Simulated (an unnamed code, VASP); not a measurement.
## One calculation of BN, two programs

```
CELL_PARAMETERS angstrom
2.49747 0.00000 0.00000
-1.24873 2.16287 0.00000
0.00000 0.00000 4.13258
ATOMIC_POSITIONS crystal
B 0.33333 0.66667 0.99991
B 0.66667 0.33333 0.49991
N 0.33333 0.66667 0.37409
N 0.66667 0.33333 0.87409
```

Change from the starting cell: strained cell.

Alike in both runs: functional LDA; k mesh 9 × 9 × 6; occupations gaussian, width 0.02 eV; no spin polarisation.

The unnamed code relaxed the structure, and its values are those at the end. VASP's run is a single point on that final structure, the one shown.

|  | VASP | unnamed code |
| --- | --- | --- |
| version | VASP 6.6.1 | unnamed code |
| potentials or method | VASP PAW LDA potentials, release 64 (B, N), cutoff 520 eV | scalar-relativistic, plane waves, PAW |
| valence electrons in the cell | 16 | 16 |

|  | VASP | unnamed code | unnamed code less VASP |
| --- | --- | --- | --- |
| gap on the k mesh at the Fermi level (eV) | 4.84 | 4.86 | +0.020 |
| least direct gap on the mesh (eV) | 8.42 | 8.42 | +0.006 |
| pressure (GPa) | 14.2 | 12.8 | -1.40 |

LDA's correlation is that of Perdew and Zunger in VASP and of Perdew and Wang (1992) in the unnamed code. The unnamed code's warnings: stress scf threshold loose.

Run times:

|  | unnamed code | VASP |
| --- | --- | --- |
| wall time | 1.2 s | not given |
| run on | 4 threads | 1 core |
| processor | Arm Neoverse V2 | Intel Xeon 6975P-C |
| launch command | `dft run input.yaml --threads 4 --pin off --max-ram 10240MiB --backend cpu --events-out ev --progress --plain --runs-dir out` | `mpirun -np 1 vasp_std > vasp.out` |

Each run was timed once on a host shared with other jobs, which can slow it. The unnamed code's time covers its whole relaxation, of 3 steps. The unnamed code was a development build. These times show the scale of the cost.
